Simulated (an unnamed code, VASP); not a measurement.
One calculation of Ti, two programs

File INCAR:

```
SYSTEM = Ti
PREC     = Accurate       ! precision mode
ENCUT    = 520            ! plane-wave cutoff, eV
EDIFF    = 1E-7           ! SCF threshold, eV
ISMEAR   = 0              ! smearing method
SIGMA    = 0.15           ! smearing width, eV
LREAL    = .FALSE.        ! projectors in reciprocal space
LASPH    = .TRUE.         ! aspherical terms in the spheres
NELM     = 80             ! most SCF steps
ALGO     = Fast           ! electronic algorithm
ISIF     = 2              ! what is computed and relaxed
LWAVE    = .FALSE.        ! write WAVECAR
LCHARG   = .TRUE.         ! write CHGCAR
LELF     = .TRUE.         ! ELF
LVHAR    = .TRUE.       
NBANDS   = 12             ! bands
```

The input KPOINTS:

```
regular mesh
0
G
  22 22 22
  0 0 0
```

Contents of POSCAR:

```
Ti
1.0
    0.0000000000      2.1316977919      1.9733126460
    2.1316977919      0.0000000000      1.9733126460
    2.1316977919      2.1316977919      0.0000000000
Ti
1
Direct
    0.0000000000      0.0000000000      0.0000000000
```

Input for the unnamed code:

```yaml
crystal:
  lattice:
    - [0.0, 2.1316977919, 1.973312646]
    - [2.1316977919, 0.0, 1.973312646]
    - [2.1316977919, 2.1316977919, 0.0]
  atoms:
    - { symbol: Ti, position: [0.0, 0.0, 0.0] }
basis:
  ecutwfc: 520.0
kpoints:
  mp_grid: { grid: [22, 22, 22] }
hamiltonian:
  xc: lda
  pseudopotentials: { kind: paw, paw: { folder: soft_1 } }
scf:
  occupations: { method: gaussian, width: 0.15 }
output:
  forces: true
  stress: true
  eigenvalues: true
```

Alike in both runs: task single point; functional LDA; k mesh 22 × 22 × 22; occupations gaussian, width 0.15 eV; no spin polarisation.

```csv
,VASP,unnamed code
version,VASP 6.6.1,unnamed code
potentials or method,"VASP PAW LDA potentials, release 64 (Ti_sv), cutoff 520 eV","scalar-relativistic, plane waves, PAW"
valence electrons in the cell,12,12
```

VASP gave:

- gap on the k mesh at the Fermi level (eV): none
- pressure (GPa): -11.4
- traceless stress, the component that is largest in VASP (GPa): 1.48

**Question.** What did the unnamed code give for the same quantities?

**Answer.** gap on the k mesh at the Fermi level (eV): none; pressure (GPa): -11.3; traceless stress, the component that is largest in VASP (GPa): 1.48.

LDA's correlation is that of Perdew and Zunger in VASP and of Perdew and Wang (1992) in the unnamed code. A gap of «none» marks a metal or a gap that the smearing closes.

Run times:

|  | unnamed code | VASP |
| --- | --- | --- |
| wall time | 3.6 s | not given |
| run on | 1 thread | 1 core |
| processor | AMD EPYC 9R45 (Zen 5) | AMD EPYC 9R45 (Zen 5) |
| launch command | `dft run input.yaml --threads 1 --pin off --max-ram 2048MiB --backend cpu --events-out ev --progress --plain --runs-dir out` | `mpirun -np 1 vasp_std > vasp.out` |

Each time is that of a single run on a shared host, so it is rough. A run may also have computed things that aren't shown. The unnamed code was a development build. These times show the scale of the cost.
